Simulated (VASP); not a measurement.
# Si (Fmmm) in VASP: a series of runs

The runs below take Si through single point, with LDA.

Everything below comes from runs of VASP 6.6.1. Logs are shortened: lines on timing, memory, paths and dates and some standing lists are left out, and cuts for length are marked.

## Step 1: The cell of the first run

The structure is orthorhombic, space group Fmmm (No. 69). Conventional cell: a = 2.641 Å, b = 4.556 Å, c = 4.648 Å, α = 90.00°, β = 90.00°, γ = 90.00°. Within 3.5 Å of Si (site symmetry mmm) lie 14 Si at 2.63 to 3.25 Å.

## Step 2: Single point, LDA

The input, INCAR:

```
ALGO = Normal
EDIFF = 1E-6
ENCUT = 500
GGA_COMPAT = F
ISIF = 2
ISMEAR = -1
LASPH = T
LCHARG = F
LREAL = F
LWAVE = F
NBANDS = 8
NELM = 120
PREC = Accurate
SIGMA = 0.05
```

The input, KPOINTS:

```
k-points
0
Gamma
  17 17 17
```

The input, POSCAR:

```
Si
1.0
   -1.6106458500      1.6106458500      1.3203300000
    1.6106458500     -1.6106458500      1.3203300000
    1.6431841500      1.6431841500     -1.3203300000
Si
1
Direct
    0.0000000000      0.0000000000      0.0000000000
```

Potentials or basis: VASP PAW LDA potentials, release 64 (Si).

Launch:

```console
cat potpaw_LDA.64/Si/POTCAR > POTCAR
mpirun -np 1 vasp_std > vasp.out
```

OUTCAR:

```text
EDIFF = 1E-6
   ENCUT = 500
   ISIF = 2
   ISMEAR = -1
   LASPH = T
   LREAL = F
   NELM = 120
   PREC = Accurate

 ion  position               nearest neighbor table
   1  0.000  0.000  0.000-

  LATTYP: Found a face centered orthorhombic cell.
 ALAT       =     2.6406600000
 B/A-ratio  =     1.7251726502
 C/A-ratio  =     1.7600246229

  Lattice vectors:

 A1 = (   3.2538300000,   0.0325383000,   0.0000000000)
 A2 = (   1.6431841500,   1.6431841500,   1.3203300000)
 A3 = (   1.6106458500,  -1.6106458500,   1.3203300000)

Analysis of symmetry for initial positions (statically):
=====================================================================
 Subroutine PRICEL returns:
 Original cell was already a primitive cell.

 Routine SETGRP: Setting up the symmetry group for a
 face centered orthorhombic supercell.

 Subroutine GETGRP returns: Found  8 space group operations
 (whereof  8 operations were pure point group operations)
 out of a pool of  8 trial point group operations.

The static configuration has the point symmetry D_2h.

Analysis of symmetry for dynamics (positions and initial velocities):
=====================================================================
 Subroutine PRICEL returns:
 Original cell was already a primitive cell.

 Routine SETGRP: Setting up the symmetry group for a
 face centered orthorhombic supercell.

 Subroutine GETGRP returns: Found  8 space group operations
 (whereof  8 operations were pure point group operations)
 out of a pool of  8 trial point group operations.

The dynamic configuration has the point symmetry D_2h.

 Subroutine INISYM returns: Found  8 space group operations
 (whereof  8 operations are pure point group operations),
 and found     1 'primitive' translations

----------------------------------------------------------------------------------------

                                     Primitive cell

  volume of cell :      13.9775

  direct lattice vectors                    reciprocal lattice vectors
    -1.610645850  1.610645850  1.320330000    -0.003073609  0.307360867  0.378693205
     1.610645850 -1.610645850  1.320330000     0.307360867 -0.003073609  0.378693205
     1.643184150  1.643184150 -1.320330000     0.304287258  0.304287258  0.000000000

  length of vectors
     2.632799160  2.632799160  2.672710162     0.487738345  0.487738345  0.430327168

  position of ions in fractional coordinates (direct lattice)
     0.000000000  0.000000000  0.000000000

  ion indices of the primitive-cell ions
   primitive index   ion index
                 1           1

----------------------------------------------------------------------------------------

 KPOINTS: k-points

Automatic generation of k-mesh.
 Grid dimensions read from file:
 generate k-points for:   17   17   17

 Generating k-lattice:

  Cartesian coordinates                     Fractional coordinates (reciprocal lattice)
    -0.000180801  0.018080051  0.022276071     0.058823529 -0.000000000  0.000000000
     0.018080051 -0.000180801  0.022276071    -0.000000000  0.058823529  0.000000000
     0.017899250  0.017899250  0.000000000     0.000000000  0.000000000  0.058823529

  Length of vectors
     0.028690491  0.028690491  0.025313363

  Shift w.r.t. Gamma in fractional coordinates (k-lattice)
     0.000000000  0.000000000  0.000000000

 Subroutine IBZKPT returns following result:
 ===========================================

 Found    729 irreducible k-points:

 Following reciprocal coordinates:
            Coordinates               Weight
  0.000000  0.000000  0.000000      1.000000
  0.058824  0.000000 -0.000000      8.000000
  0.117647  0.000000 -0.000000      8.000000
  0.176471  0.000000  0.000000      8.000000
  0.235294  0.000000 -0.000000      8.000000
  0.294118  0.000000 -0.000000      8.000000
[... 16 lines left out ...]
 -0.176471  0.058824 -0.000000      8.000000
 -0.117647  0.058824  0.000000      8.000000
 [... further k-points ...]
   k-points           NKPTS =    729   k-points in BZ     NKDIM =    729   number of bands    NBANDS=      8
   number of dos      NEDOS =    301   number of ions     NIONS =      1
   total plane-waves  NPLWV =   8000
   dimension x,y,z NGX =    20 NGY =   20 NGZ =   20
   dimension x,y,z NGXF=    40 NGYF=   40 NGZF=   40
   ions per type =               1
   NGX,Y,Z   is equivalent  to a cutoff of  12.63, 12.63, 12.44 a.u.
   NGXF,Y,Z  is equivalent  to a cutoff of  25.26, 25.26, 24.88 a.u.
 SYSTEM =  unknown system
   PREC   = accura    normal or accurate (medium, high low for compatibility)
   ISTART =      0    job   : 0-new  1-cont  2-samecut
   ICHARG =      2    charge: 1-file 2-atom 10-const
   ISPIN  =      1    spin polarized calculation?
   LNONCOLLINEAR =      F non collinear calculations
   LSORBIT =      F    spin-orbit coupling
   LASPH  =      T    aspherical Exc in radial PAW
   ENCUT  =  500.0 eV  36.75 Ry    6.06 a.u.   4.80  4.80  4.87*2*pi/ulx,y,z
   NELM   =    120;   NELMIN=  2; NELMDL= -5     # of ELM steps
   EDIFF  = 0.1E-05   stopping-criterion for ELM
   LREAL  =      F    real-space projection
   EDIFFG = 0.1E-04   stopping-criterion for IOM
   NSW    =      0    number of steps for IOM
   IBRION =     -1    ionic relax: 0-MD 1-quasi-New 2-CG
   NFREE  =      0    steps in history (QN), initial steepest desc. (CG)
   ISIF   =      2    stress and relaxation
   ISYM   =      2    0-nonsym 1-usesym 2-fastsym
   POTIM  = 0.5000    time-step for ionic-motion
   TEBEG  =    0.0;   TEEND  =   0.0 temperature during run
   PSTRESS=    0.0 pullay stress
   NELECT =       4.0000    total number of electrons
   NUPDOWN=      -1.0000    fix difference up-down
   EMIN   =  10.00;   EMAX   =-10.00  energy-range for DOS
   EFERMI =   0.00;   METHOD = LEGACY
   ISMEAR =    -1;   SIGMA  =   0.05  broadening in eV -4-tet -1-fermi 0-gaus
   EFERMI_NEDOS =   21; number of points for ismear=-14 and -15
   IALGO  =     38    algorithm
   IMIX   =      4    mixing-type and parameters
     AMIX     =   0.40;   BMIX     =  1.00
     AMIX_MAG =   1.60;   BMIX_MAG =  1.00
  volume/ion in A,a.u.               =      13.98        94.32
  Fermi-wavevector in a.u.,A,eV,Ry     =   1.078827  2.038688 15.835388  1.163868
  Thomas-Fermi vector in A             =   2.214776
   LORBIT       =      0    0 simple, 1 ext, 2 COOP (PROOUT), +10 PAW based schemes
   GGA     = CA    functional components
   LHFCALC =     F    Hartree Fock is set to
   AEXX    =    0.0000 exact exchange contribution
   IVDW    =     0    specifies the selected vdW correction
   LEPSILON=     F    determine dielectric tensor
   LRPA    =     F    only Hartree local field effects (RPA)
 non-spin polarized calculation
  energy-cutoff  :      500.00
  volume of cell :       13.98
 maximum number of plane-waves:       367
   NGX =  9   NGY =  9   NGZ =  9

 number of electron       4.0000000 magnetization

 Free energy of the ion-electron system (eV)
  ---------------------------------------------------
  ext. energy  EPLUGINS =         0.00000000
  ---------------------------------------------------
  free energy    TOTEN  =        -5.56327652 eV

  energy without entropy =       -5.55912640  energy(sigma->0) =       -5.56120146

 E-fermi :  10.4959     XC(G=0): -11.3942

 val. band max:       10.4913869275   @ k =  -0.4706   0.1765   0.0000
 cond. band min:      10.4989459238   @ k =   0.1176   0.0588   0.1765
 fundamental gap:      0.0075589963
 Fermi energy:        10.4959419023

 k-point     1 :       0.0000    0.0000    0.0000
  band No.  band energies     occupation
      1      -4.1448      2.00000
      2      20.0907      0.00000
      3      20.1165      0.00000
      4      21.0360      0.00000
      5      23.5663      0.00000
      6      24.2289      0.00000
      7      25.5601      0.00000
      8      25.9088      0.00000

 k-point     2 :       0.0588    0.0000   -0.0000
  band No.  band energies     occupation
      1      -4.0255      2.00000
      2      18.9481      0.00000
      3      20.2906      0.00000
      4      21.6951      0.00000
      5      22.5667      0.00000
      6      24.8162      0.00000
      7      25.1463      0.00000
      8      25.4867      0.00000

 k-point     3 :       0.1176    0.0000   -0.0000
  band No.  band energies     occupation
      1      -3.6681      2.00000
      2      17.8728      0.00000
      3      19.5816      0.00000
      4      20.3539      0.00000
      5      22.3053      0.00000
      6      24.6251      0.00000
      7      24.8609      0.00000
      8      26.1209      0.00000

 k-point     4 :       0.1765    0.0000    0.0000
  band No.  band energies     occupation
      1      -3.0737      2.00000
      2      16.9779      0.00000
      3      17.6460      0.00000
      4      18.9072      0.00000
      5      21.3764      0.00000
      6      23.6682      0.00000
      7      26.1615      0.00000
      8      27.6789      0.00000

 k-point     5 :       0.2353    0.0000   -0.0000
  band No.  band energies     occupation
      1      -2.2446      2.00000
      2      14.9351      0.00000
      3      16.2813      0.00000
      4      18.2609      0.00000
      5      20.1187      0.00000
      6      22.6019      0.00000
      7      27.9167      0.00000
      8      28.1331      0.00000
[... 177 lines left out ...]
 k-point    22 :      -0.2353    0.0588    0.0000
  band No.  band energies     occupation
      1      -2.6906      2.00000
      2      15.5477      0.00000
      3      16.6227      0.00000
      4      18.2635      0.00000
      5      21.3161      0.00000
      6      24.3114      0.00000
      7      26.8071      0.00000
      8      28.7995      0.00000

 k-point    23 :      -0.1765    0.0588   -0.0000
  band No.  band energies     occupation
      1      -3.3798      2.00000
      2      16.3757      0.00000
      3      18.9912      0.00000
      4      19.3144      0.00000
      5      22.5940      0.00000
      6      24.4844      0.00000
      7      25.8795      0.00000
      8      27.1918      0.00000

 k-point    24 :      -0.1176    0.0588    0.0000
  band No.  band energies     occupation
      1      -3.8329      2.00000
      2      17.3896      0.00000
      3      19.7644      0.00000
      4      21.6830      0.00000
      5      22.6141      0.00000
      6      24.7945      0.00000
      7      25.2932      0.00000
      8      26.6413      0.00000

 [... further k-points ...]

------------------------ aborting loop because EDIFF is reached ----------------------------------------

  FORCE on cell =-STRESS in cart. coord.  units (eV):
  Direction    XX          YY          ZZ          XY          YZ          ZX
  --------------------------------------------------------------------------------------
  -------------------------------------------------------------------------------------
  Total        0.0148677      0.0148677     -0.0596251     -0.0752735      0.0000000      0.0000000
  in kB        1.7042175      1.7042175     -6.8345619     -8.6282705      0.0000000      0.0000000
  external PRESSURE =      -1.1420423 kB  Pullay stress =       0.0000000 kB

 VOLUME and BASIS-vectors are now :
 -----------------------------------------------------------------------------
  energy-cutoff  :      500.00
  volume of cell :       13.98
      direct lattice vectors                 reciprocal lattice vectors
    -1.610645850  1.610645850  1.320330000    -0.003073609  0.307360867  0.378693205
     1.610645850 -1.610645850  1.320330000     0.307360867 -0.003073609  0.378693205
     1.643184150  1.643184150 -1.320330000     0.304287258  0.304287258  0.000000000

 POSITION                                       TOTAL-FORCE (eV/Angst)
 -----------------------------------------------------------------------------------
      0.00000      0.00000      0.00000         0.000000      0.000000      0.000000
 -----------------------------------------------------------------------------------
    total drift:                                0.000000      0.000000     -0.000000

  FREE ENERGIE OF THE ION-ELECTRON SYSTEM (eV)
  ---------------------------------------------------
  free  energy   TOTEN  =        -5.5632765217 eV

  energy  without entropy=       -5.5591264013  energy(sigma->0) =       -5.56120146
```

It took 26 s on 1 thread of Intel Xeon 8481C, shared host; peak memory 0.16 GiB.

What came out:

| Item | Value |
| --- | --- |
| Free energy | -5.5633 eV |
| Pressure | -0.1 GPa |
| Band gap on the k mesh | zero (bands 2 and 3 overlap by 13.03 eV) |

Levels at points of the mesh, in eV from the Fermi level:
| k point | band 1 | band 2 | band 3 | band 4 | band 5 |
| --- | --- | --- | --- | --- | --- |
| (0.00, 0.00, 0.00) | -14.64 | 9.59 | 9.62 | 10.54 | 13.07 |

## Step 3: Single point, LDA

The input, INCAR:

```
SYSTEM = Si
ALGO = Normal ; EDIFF = 1E-6
ENCUT = 500 ; GGA = CA
GGA_COMPAT = .FALSE. ; ISIF = 2
ISMEAR = -1 ; LASPH = .TRUE.
LCHARG = .FALSE. ; LREAL = .FALSE.
LWAVE = .FALSE. ; NBANDS = 8
NELM = 120 ; PREC = Accurate
SIGMA = 0.05
```

The input, KPOINTS:

```
k-points
0
G
  17 17 17
  0 0 0
```

The input, POSCAR:

```
Si
1.0
   -1.6377611000      1.6377611000      1.3203300000
    1.6377611000     -1.6377611000      1.3203300000
    1.6160689000      1.6160689000     -1.3203300000
Si
1
Direct
    0.0000000000      0.0000000000      0.0000000000
```

Potentials or basis: VASP PAW LDA potentials, release 64 (Si).

Launch:

```console
cat potpaw_LDA.64/Si/POTCAR > POTCAR
mpirun -np 1 vasp_std > vasp.out
```

Run time: 30 s. Hardware: 1 thread of Intel Xeon 8481C, shared host; peak memory 0.17 GiB.

Results (log left out):

```
Free energy            : -5.5637 eV
Pressure               : -0.1 GPa
Band gap on the k mesh : zero (bands 2 and 3 overlap by 13.08 eV)
```

Stress tensor (GPa, compression positive):
```
 0.21  0.69  0.00
 0.69  0.21  0.00
 0.00  0.00 -0.76
```

Levels at points of the mesh, in eV from the Fermi level:
```csv
k point,band 1,band 2,band 3,band 4,band 5
"(0.00, 0.00, 0.00)",-14.63,9.62,9.78,10.39,13.05
```

## Step 4: Single point, LDA

The input, INCAR:

```
SYSTEM = Si
PREC     = Accurate       ! precision mode
ENCUT    = 500            ! plane-wave cutoff, eV
EDIFF    = 1E-6           ! SCF threshold, eV
ISMEAR   = -1             ! smearing method
SIGMA    = 0.05           ! smearing width, eV
LREAL    = .FALSE.        ! projectors in reciprocal space
LASPH    = .TRUE.         ! aspherical terms in the spheres
NELM     = 120            ! most SCF steps
ALGO     = Normal         ! electronic algorithm
ISIF     = 2              ! what is computed and relaxed
LWAVE    = .FALSE.        ! write WAVECAR
LCHARG   = .TRUE.         ! write CHGCAR
LELF     = .TRUE.         ! ELF
LVHAR    = .TRUE.       
NBANDS   = 8              ! bands
GGA_COMPAT= .FALSE.
```

The input, KPOINTS:

```
Automatic mesh
0
G
  17 17 17
  0 0 0
```

The input, POSCAR:

```
Si
1.0
   -1.6431841500      1.6431841500      1.3203300000
    1.6431841500     -1.6431841500      1.3203300000
    1.6106458500      1.6106458500     -1.3203300000
Si
1
Direct
    0.0000000000      0.0000000000      0.0000000000
```

Launch:

```console
cat potpaw_LDA.64/Si/POTCAR > POTCAR
mpirun -np 1 vasp_std > vasp.out
```

Run time: 82 s. Hardware: 1 thread of Intel Xeon 8481C, shared host; peak memory 0.17 GiB.

It converged, with:

| Property | Result |
| --- | --- |
| Free energy | -5.5633 eV |
| Pressure | -0.1 GPa |
| Band gap on the k mesh | zero (bands 2 and 3 overlap by 13.03 eV) |

Stress tensor (GPa, compression positive):
```
 0.17  0.86  0.00
 0.86  0.17  0.00
 0.00  0.00 -0.68
```

Levels at points of the mesh, in eV from the Fermi level:
| k point | band 1 | band 2 | band 3 | band 4 | band 5 | band 6 |
| --- | --- | --- | --- | --- | --- | --- |
| (0.00, 0.00, 0.00) | -14.64 | 9.59 | 9.62 | 10.54 | 13.07 | 13.73 |

## Step 5: Summary

```tsv
cell	gap on the mesh (eV)	pressure (GPa)
a = 2.633, b = 2.633, c = 2.673 Å, angles 104.3, 104.3, 119.8°, 1 atom	none	-0.1
a = 2.666, b = 2.666, c = 2.639 Å, angles 104.3, 104.3, 120.6°, 1 atom	none	-0.1
a = 2.673, b = 2.673, c = 2.633 Å, angles 104.3, 104.3, 120.8°, 1 atom	none	-0.1
```

Alike in all rows: task single point; level LDA; potentials or basis VASP PAW LDA potentials, release 64 (Si); no spin polarisation; k mesh 17 × 17 × 17; cutoff (eV) 500; smearing fermi-dirac 0.05 eV.

Absolute energies hang on the potentials; compare differences alone.
